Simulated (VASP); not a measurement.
## SiO2: relaxation of cell and atoms with r2SCAN

Crystal: SiO2.

```
Si O
1.0
     4.91300    0.00000    0.00000
    -2.45650    4.25478    0.00000
     0.00000    0.00000    5.40500
Si O
3 6
Direct
  0.46500 0.00000 0.33333
  0.00000 0.46500 0.66667
  0.53500 0.53500 0.00000
  0.41500 0.27200 0.21300
  0.72800 0.14300 0.54633
  0.85700 0.58500 0.87967
  0.27200 0.41500 0.78700
  0.14300 0.72800 0.45367
  0.58500 0.85700 0.12033
```

| Item | Value |
| --- | --- |
| Program | VASP 6.6.1 |
| Task | relaxation of cell and atoms |
| Functional | r2SCAN |
| Potentials or basis | VASP PAW PBE potentials, release 64 (Si, O) |
| Cutoff | 600 eV |
| k mesh | 6 × 6 × 4 |
| Occupations | gaussian, width 0.02 eV |
| Spin | no spin polarisation |
| Dipole correction | no |
| Further INCAR settings | ALGO = Normal; EDIFF = 1e-06; IBRION = 2; EDIFFG = -0.005; NSW = 100; ISIF = 3 |

The relaxed volume is 12.60 Å³/atom and the relaxed cell is a = 4.917 Å, b = 4.917 Å, c = 5.415 Å, α = 90.00°, β = 90.00°, γ = 120.00°. The space group after relaxing (to 0.1 Å) is P3_121 (No. 152). The energy gained by relaxing is 3.0 meV/atom and the ionic steps are 13. The pressure after relaxing is 0.0 GPa. The largest force after relaxing is 0.004 eV/Å and the band gap on the k mesh is 6.61 eV (least direct gap 6.91 eV).

Forces on the atoms (eV/Å):
```
Si   0.000  0.000  0.000
Si   0.000  0.000  0.000
Si   0.000  0.000  0.000
O    0.000  0.004  0.000
O   -0.004 -0.002  0.000
O    0.003 -0.002  0.000
O    0.003  0.002  0.000
O    0.000 -0.004  0.000
O   -0.004  0.002  0.000
```

The path:
```tsv
step	energy change (eV)	largest force (eV/Å)	pressure (GPa)	volume (Å³)
1	0.0000	0.5184	1.64	112.98
2	0.0659	1.2838	-2.56	115.09
3	-0.0161	0.3200	0.22	113.62
4	-0.0221	0.1203	-1.24	114.18
5	-0.0224	0.0916	-0.98	114.08
6	-0.0265	0.0258	0.12	113.34
7	-0.0265	0.0197	0.05	113.40
8	-0.0265	0.0248	0.02	113.41
9	-0.0265	0.0500	-0.04	113.43
10	-0.0266	0.0076	0.00	113.42
11	-0.0266	0.0035	-0.03	113.42
12	-0.0266	0.0061	-0.07	113.43
13	-0.0266	0.0039	0.01	113.38
```

Final structure:
```
CELL_PARAMETERS angstrom
4.91690 0.00000 0.00000
-2.45845 4.25816 0.00000
0.00000 0.00000 5.41533
ATOMIC_POSITIONS crystal
Si 0.46839 0.00000 0.33333
Si 0.00000 0.46839 0.66667
Si 0.53161 0.53161 0.00000
O 0.41316 0.26974 0.21580
O 0.73026 0.14342 0.54913
O 0.85658 0.58684 0.88246
O 0.26974 0.41316 0.78420
O 0.14342 0.73026 0.45087
O 0.58684 0.85658 0.11754
```

Levels at points of the mesh, in eV from the valence-band top:
```tsv
k point	band 21	band 22	band 23	band 24	band 25	band 26	band 27	band 28
(0.00, 0.00, 0.00)	-1.02	-0.72	-0.30	-0.30	6.61	10.08	10.08	10.61
(0.50, 0.00, 0.00)	-1.04	-0.78	-0.27	-0.04	8.98	9.71	10.49	10.53
(0.00, 0.00, 0.50)	-1.22	-0.23	-0.23	-0.09	8.61	8.61	9.75	10.61
(0.50, 0.00, 0.50)	-0.89	-0.85	-0.60	-0.19	9.79	10.22	10.34	10.54
```

It took 30 min on 1 thread of AMD EPYC 9R45 96-Core Processor (Zen 5), on a shared host, peak memory 0.29 GiB.

Caveat: the PAW data sets were made with another functional, which shifts forces and pressure a little. r2SCAN opens gaps a little over a GGA but as a rule still falls short of measured ones.
